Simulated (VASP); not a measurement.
# Al3As (Fm-3m) in VASP: single point with PBE

Aim: the single point of Al3As with PBE.

Program: VASP 6.6.1. These are calculated values, not measurements. Logs are shortened: lines on timing, memory, paths and dates and some standing lists are left out, and cuts for length are marked.

## Step 1: The cell of the first run

Symmetry: Fm-3m, No. 225, cubic system. The conventional cell has a = 6.559 Å, b = 6.559 Å, c = 6.559 Å, α = 90.00°, β = 90.00°, γ = 90.00°. Within 3.7 Å of Al (site symmetry -43m) lie 10 Al at 2.84 to 3.28 Å and 4 As at 2.84 Å. Al (site symmetry m-3m) has 8 Al at 2.84 Å and 6 As at 3.28 Å within 3.7 Å. As (site symmetry m-3m) has 14 Al at 2.84 to 3.28 Å within 3.7 Å.

The cell was generated, and may not be a known phase.

## Step 2: Single point, PBE

File INCAR:

```
SYSTEM = Al3As
ALGO = Normal
EDIFF = 1E-6
ENCUT = 500
GGA = PE
GGA_COMPAT = .False.
ISIF = 2
ISMEAR = 0
LASPH = .True.
LCHARG = .True.
LELF = .True.
LREAL = .False.
LVHAR = .True.
LWAVE = .False.
NBANDS = 15
NELM = 120
PREC = Accurate
SIGMA = 0.1
```

File KPOINTS:

```
k-points
0
Gamma
  6 6 6
  0 0 0
```

File POSCAR:

```
Al3As
1.0
    0.0000000000      3.2793846745      3.2793846745
    3.2793846745      0.0000000000      3.2793846745
    3.2793846745      3.2793846745      0.0000000000
Al As
3 1
Direct
    0.2500000000      0.2500000000      0.2500000000
    0.7500000000      0.7500000000      0.7500000000
    0.5000000000      0.5000000000      0.5000000000
    0.0000000000      0.0000000000      0.0000000000
```

Potentials or basis: VASP PAW PBE potentials, release 64 (Al, As).

Run with:

```sh
cat potpaw_PBE.64/Al/POTCAR potpaw_PBE.64/As/POTCAR > POTCAR
mpirun -np 1 vasp_std > vasp.out
```

OUTCAR:

```text
SYSTEM = Al3As
   EDIFF = 1E-6
   ENCUT = 500
   GGA = PE
   ISIF = 2
   ISMEAR = 0
   LASPH = .True.
   LREAL = .False.
   NELM = 120
   PREC = Accurate

 ion  position               nearest neighbor table
   1  0.250  0.250  0.250-   4 2.84   4 2.84   3 2.84   3 2.84   4 2.84   3 2.84   4 2.84   3 2.84
                             2 3.28   2 3.28   2 3.28   2 3.28   2 3.28   2 3.28
   2  0.750  0.750  0.750-   3 2.84   3 2.84   4 2.84   4 2.84   4 2.84   4 2.84   3 2.84   3 2.84
                             1 3.28   1 3.28   1 3.28   1 3.28   1 3.28   1 3.28
   3  0.500  0.500  0.500-   1 2.84   1 2.84   2 2.84   2 2.84   2 2.84   2 2.84   1 2.84   1 2.84

   4  0.000  0.000  0.000-   2 2.84   2 2.84   1 2.84   1 2.84   2 2.84   1 2.84   2 2.84   1 2.84

  LATTYP: Found a face centered cubic cell.
 ALAT       =     6.5587693490

  Lattice vectors:

 A1 = (   0.0000000000,   3.2793846745,   3.2793846745)
 A2 = (   3.2793846745,   0.0000000000,   3.2793846745)
 A3 = (   3.2793846745,   3.2793846745,   0.0000000000)

Analysis of symmetry for initial positions (statically):
=====================================================================
 Subroutine PRICEL returns:
 Original cell was already a primitive cell.

 Routine SETGRP: Setting up the symmetry group for a
 face centered cubic supercell.

 Subroutine GETGRP returns: Found 48 space group operations
 (whereof 48 operations were pure point group operations)
 out of a pool of 48 trial point group operations.

The static configuration has the point symmetry O_h .

Analysis of symmetry for dynamics (positions and initial velocities):
=====================================================================
 Subroutine PRICEL returns:
 Original cell was already a primitive cell.

 Routine SETGRP: Setting up the symmetry group for a
 face centered cubic supercell.

 Subroutine GETGRP returns: Found 48 space group operations
 (whereof 48 operations were pure point group operations)
 out of a pool of 48 trial point group operations.

The dynamic configuration has the point symmetry O_h .

 Subroutine INISYM returns: Found 48 space group operations
 (whereof 48 operations are pure point group operations),
 and found     1 'primitive' translations

----------------------------------------------------------------------------------------

                                     Primitive cell

  volume of cell :      70.5354

  direct lattice vectors                    reciprocal lattice vectors
     0.000000000  3.279384675  3.279384675    -0.152467627  0.152467627  0.152467627
     3.279384675  0.000000000  3.279384675     0.152467627 -0.152467627  0.152467627
     3.279384675  3.279384675  0.000000000     0.152467627  0.152467627 -0.152467627

  length of vectors
     4.637750283  4.637750283  4.637750283     0.264081677  0.264081677  0.264081677

  position of ions in fractional coordinates (direct lattice)
     0.250000000  0.250000000  0.250000000
     0.750000000  0.750000000  0.750000000
     0.500000000  0.500000000  0.500000000
     0.000000000  0.000000000  0.000000000

  ion indices of the primitive-cell ions
   primitive index   ion index
                 1           1
                 2           2
                 3           3
                 4           4

----------------------------------------------------------------------------------------

 KPOINTS: k-points

Automatic generation of k-mesh.
 Grid dimensions read from file:
 generate k-points for:    6    6    6

 Generating k-lattice:

  Cartesian coordinates                     Fractional coordinates (reciprocal lattice)
    -0.025411271  0.025411271  0.025411271     0.166666667  0.000000000  0.000000000
     0.025411271 -0.025411271  0.025411271     0.000000000  0.166666667  0.000000000
     0.025411271  0.025411271 -0.025411271     0.000000000  0.000000000  0.166666667

  Length of vectors
     0.044013613  0.044013613  0.044013613

  Shift w.r.t. Gamma in fractional coordinates (k-lattice)
     0.000000000  0.000000000  0.000000000

 Subroutine IBZKPT returns following result:
 ===========================================

 Found     16 irreducible k-points:

 Following reciprocal coordinates:
            Coordinates               Weight
  0.000000  0.000000  0.000000      1.000000
  0.166667  0.000000  0.000000      8.000000
  0.333333  0.000000  0.000000      8.000000
  0.500000  0.000000  0.000000      4.000000
  0.166667  0.166667  0.000000      6.000000
  0.333333  0.166667  0.000000     24.000000
[... 8 lines left out ...]
 -0.333333  0.333333  0.166667     24.000000
 -0.333333  0.500000  0.166667     12.000000
   k-points           NKPTS =     16   k-points in BZ     NKDIM =     16   number of bands    NBANDS=     15
   number of dos      NEDOS =    301   number of ions     NIONS =      4
   total plane-waves  NPLWV =  46656
   dimension x,y,z NGX =    36 NGY =   36 NGZ =   36
   dimension x,y,z NGXF=    72 NGYF=   72 NGZF=   72
   ions per type =               3   1
   NGX,Y,Z   is equivalent  to a cutoff of  12.90, 12.90, 12.90 a.u.
   NGXF,Y,Z  is equivalent  to a cutoff of  25.81, 25.81, 25.81 a.u.
 SYSTEM =  Al3As
   PREC   = accura    normal or accurate (medium, high low for compatibility)
   ISTART =      0    job   : 0-new  1-cont  2-samecut
   ICHARG =      2    charge: 1-file 2-atom 10-const
   ISPIN  =      1    spin polarized calculation?
   LNONCOLLINEAR =      F non collinear calculations
   LSORBIT =      F    spin-orbit coupling
   LASPH  =      T    aspherical Exc in radial PAW
   ENCUT  =  500.0 eV  36.75 Ry    6.06 a.u.   8.46  8.46  8.46*2*pi/ulx,y,z
   NELM   =    120;   NELMIN=  2; NELMDL= -5     # of ELM steps
   EDIFF  = 0.1E-05   stopping-criterion for ELM
   LREAL  =      F    real-space projection
   EDIFFG = 0.1E-04   stopping-criterion for IOM
   NSW    =      0    number of steps for IOM
   IBRION =     -1    ionic relax: 0-MD 1-quasi-New 2-CG
   NFREE  =      0    steps in history (QN), initial steepest desc. (CG)
   ISIF   =      2    stress and relaxation
   ISYM   =      2    0-nonsym 1-usesym 2-fastsym
   POTIM  = 0.5000    time-step for ionic-motion
   TEBEG  =    0.0;   TEEND  =   0.0 temperature during run
   PSTRESS=    0.0 pullay stress
   NELECT =      14.0000    total number of electrons
   NUPDOWN=      -1.0000    fix difference up-down
   EMIN   =  10.00;   EMAX   =-10.00  energy-range for DOS
   EFERMI =   0.00;   METHOD = LEGACY
   ISMEAR =     0;   SIGMA  =   0.10  broadening in eV -4-tet -1-fermi 0-gaus
   EFERMI_NEDOS =   21; number of points for ismear=-14 and -15
   IALGO  =     38    algorithm
   IMIX   =      4    mixing-type and parameters
     AMIX     =   0.40;   BMIX     =  1.00
     AMIX_MAG =   1.60;   BMIX_MAG =  1.00
  volume/ion in A,a.u.               =      17.63       119.00
  Fermi-wavevector in a.u.,A,eV,Ry     =   0.954953  1.804599 12.407622  0.911934
  Thomas-Fermi vector in A             =   2.083746
   LORBIT       =      0    0 simple, 1 ext, 2 COOP (PROOUT), +10 PAW based schemes
   GGA     = PE    functional components
   LHFCALC =     F    Hartree Fock is set to
   AEXX    =    0.0000 exact exchange contribution
   IVDW    =     0    specifies the selected vdW correction
   LEPSILON=     F    determine dielectric tensor
   LRPA    =     F    only Hartree local field effects (RPA)
 non-spin polarized calculation
 Gauss-broadening in eV      SIGMA  =   0.10
  energy-cutoff  :      500.00
  volume of cell :       70.54
 maximum number of plane-waves:      1820
 NGX is ok and might be reduce to    36
   NGX = 17   NGY = 17   NGZ = 17

 number of electron      13.9999999 magnetization

 Free energy of the ion-electron system (eV)
  ---------------------------------------------------
  ext. energy  EPLUGINS =         0.00000000
  ---------------------------------------------------
  free energy    TOTEN  =       -15.25530113 eV

  energy without entropy =      -15.24589632  energy(sigma->0) =      -15.25059873

 E-fermi :   7.6008     XC(G=0): -10.2464

 val. band max:        7.5989091850   @ k =   0.3333   0.1667   0.0000
 cond. band min:       7.6615026812   @ k =  -0.3333   0.3333   0.0000
 fundamental gap:      0.0625934962
 Fermi energy:         7.6008165242

 k-point     1 :       0.0000    0.0000    0.0000
  band No.  band energies     occupation
      1      -5.6523      2.00000
      2       2.1496      2.00000
      3       4.5180      2.00000
      4       4.5180      2.00000
      5       4.5180      2.00000
      6       6.5123      2.00000
      7       6.5123      2.00000
      8       6.5123      2.00000
      9       7.3095      1.99996
     10       8.3928      0.00000
     11       8.3928      0.00000
     12       8.3928      0.00000
     13      10.5149      0.00000
     14      10.5149      0.00000
     15      10.8681      0.00000

 k-point     2 :       0.1667    0.0000    0.0000
  band No.  band energies     occupation
      1      -5.4395      2.00000
      2       1.1906      2.00000
      3       4.0620      2.00000
      4       4.2490      2.00000
      5       4.2490      2.00000
      6       6.6545      2.00000
      7       6.8468      2.00000
      8       6.8468      2.00000
      9       7.4327      1.98254
     10       7.8260      0.00145
     11       7.8260      0.00145
     12       9.6026      0.00000
     13      12.0730      0.00000
     14      12.0730      0.00000
     15      12.3415      0.00000
[... 221 lines left out ...]
      3       0.7598      2.00000
      4       1.7131      2.00000
      5       5.2908      2.00000
      6       5.4103      2.00000
      7       7.7871      0.00841
      8       7.8628      0.00021
      9       8.9536      0.00000
     10      10.0078      0.00000
     11      11.5683      0.00000
     12      12.5385      0.00000
     13      14.4004      0.00000
     14      14.4337      0.00000
     15      15.4739      0.00000

 k-point    16 :      -0.3333    0.5000    0.1667
  band No.  band energies     occupation
      1      -4.0956      2.00000
      2      -0.1549      2.00000
      3       0.7717      2.00000
      4       0.9353      2.00000
      5       4.3666      2.00000
      6       5.5552      2.00000
      7       7.3947      1.99645
      8       8.6533      0.00000
      9      10.3335      0.00000
     10      11.0835      0.00000
     11      12.5104      0.00000
     12      13.0258      0.00000
     13      13.5230      0.00000
     14      14.4101      0.00000
     15      14.9180      0.00000

------------------------ aborting loop because EDIFF is reached ----------------------------------------

  FORCE on cell =-STRESS in cart. coord.  units (eV):
  Direction    XX          YY          ZZ          XY          YZ          ZX
  --------------------------------------------------------------------------------------
  -------------------------------------------------------------------------------------
  Total        0.1089969      0.1089969      0.1089969      0.0000000      0.0000000      0.0000000
  in kB        2.4758129      2.4758129      2.4758129      0.0000000      0.0000000      0.0000000
  external PRESSURE =       2.4758129 kB  Pullay stress =       0.0000000 kB

 VOLUME and BASIS-vectors are now :
 -----------------------------------------------------------------------------
  energy-cutoff  :      500.00
  volume of cell :       70.54
      direct lattice vectors                 reciprocal lattice vectors
     0.000000000  3.279384675  3.279384675    -0.152467627  0.152467627  0.152467627
     3.279384675  0.000000000  3.279384675     0.152467627 -0.152467627  0.152467627
     3.279384675  3.279384675  0.000000000     0.152467627  0.152467627 -0.152467627

 POSITION                                       TOTAL-FORCE (eV/Angst)
 -----------------------------------------------------------------------------------
      1.63969      1.63969      1.63969         0.000000      0.000000      0.000000
      4.91908      4.91908      4.91908        -0.000000     -0.000000      0.000000
      3.27938      3.27938      3.27938         0.000000      0.000000     -0.000000
      0.00000      0.00000      0.00000         0.000000      0.000000     -0.000000
 -----------------------------------------------------------------------------------
    total drift:                               -0.000000      0.000000      0.000000

  FREE ENERGIE OF THE ION-ELECTRON SYSTEM (eV)
  ---------------------------------------------------
  free  energy   TOTEN  =       -15.2553011342 eV

  energy  without entropy=      -15.2458963193  energy(sigma->0) =      -15.25059873
```

Wall time 14 s (1 thread of Intel Xeon (Emerald Rapids), shared host); peak memory 0.2 GiB.

What came out:

| Quantity | Value |
| --- | --- |
| Free energy | -15.2553 eV |
| Pressure | 0.2 GPa |
| Band gap on the k mesh | zero (bands 7 and 8 overlap by 4.01 eV) |

The gap in the log of VASP goes by the Fermi energy; the results here count the filled bands.